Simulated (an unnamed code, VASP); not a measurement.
**One calculation of InGa3P4, two programs**

```
CELL_PARAMETERS angstrom
-2.63769 2.63769 5.25272
2.63769 -2.63769 5.25272
2.63769 2.63769 -5.25272
ATOMIC_POSITIONS crystal
In 0.00000 0.00000 0.00000
Ga 0.75000 0.25000 0.50000
Ga 0.25000 0.75000 0.50000
Ga 0.50000 0.50000 0.00000
P 0.50000 0.00000 0.50000
P 0.00000 0.50000 0.50000
P 0.26187 0.26187 0.00000
P 0.73813 0.73813 0.00000
```

Alike in both runs: functional PBE; k mesh 10 × 10 × 10; occupations gaussian, width 0.1 eV; no spin polarisation.

The unnamed code relaxed the structure, and its values are those at the end. VASP's run is a single point on that final structure, the one shown.

|  | VASP | unnamed code |
| --- | --- | --- |
| version | VASP 6.6.1 | unnamed code |
| potentials or method | VASP PAW PBE potentials, release 64 (In_d, Ga_d, P) | scalar-relativistic, plane waves, PAW |
| plane-wave cutoff (eV) | 520 | 420 |
| valence electrons in the cell | 72 | 72 |

```tsv
	VASP	unnamed code	unnamed code less VASP
gap on the k mesh at the Fermi level (eV)	none	none	-
pressure (GPa)	0.0	0.0	-0.03
```

A gap of «none» marks a metal or a gap that the smearing closes.

Run times:

- unnamed code: 5.6 min of wall time on 1 thread of an Intel Xeon at 2.5 GHz (Skylake/Cascade Lake), started by `dft run input.yaml --threads 1 --pin off --max-ram 2560MiB --backend cpu --events-out ev --progress --plain --runs-dir out`.

Each run was timed once on a host shared with other jobs, which can slow it. The unnamed code's time covers its whole relaxation, of 4 steps. The unnamed code was a development build.
